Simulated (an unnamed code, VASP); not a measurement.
# TiH in VASP and in the unnamed code

```xyz
4
Lattice="2.9121 0.0000 0.0000 0.0000 2.9121 0.0000 0.0000 0.0000 4.5632" Properties=species:S:1:pos:R:3 pbc="T T T"
Ti    0.0000    1.4561    0.0000
Ti    1.4561    0.0000    2.2816
H     0.0000    0.0000    3.4224
H     0.0000    0.0000    1.1408
```

Alike in both runs: functional PBEsol; k mesh 14 × 14 × 10; occupations gaussian, width 0.1 eV; no spin polarisation.

The unnamed code relaxed the structure, and its values are those at the end. VASP's run is a single point on that final structure, the one shown.

|  | VASP | unnamed code |
| --- | --- | --- |
| version | VASP 6.6.1 | unnamed code |
| potentials or method | VASP PAW PBE potentials, release 64 (Ti_sv, H), cutoff 520 eV | scalar-relativistic, plane waves, PAW |
| valence electrons in the cell | 26 | 26 |

```csv
,VASP,unnamed code,unnamed code less VASP
gap on the k mesh at the Fermi level (eV),none,none,-
pressure (GPa),0.0,0.0,+0.04
```

VASP's potentials were made for PBE, not for PBEsol. A gap of «none» marks a metal or a gap that the smearing closes. With one functional, cell and mesh, what is left measures potentials, basis and numerics.

Run times:

|  | VASP | unnamed code |
| --- | --- | --- |
| wall time | not given | 32 s |
| run on | 1 core | 1 thread |
| processor | virtual AMD Turin | Arm Neoverse V2 |
| launch command | `mpirun -np 1 vasp_std > vasp.out` | `dft run input.yaml --threads 1 --pin off --max-ram 2560MiB --backend cpu --events-out ev --progress --plain --runs-dir out` |

Each time is that of a single run on a shared host, so it is rough. The unnamed code's time covers its whole relaxation, of 4 steps. The unnamed code was a development build. These times show the scale of the cost.
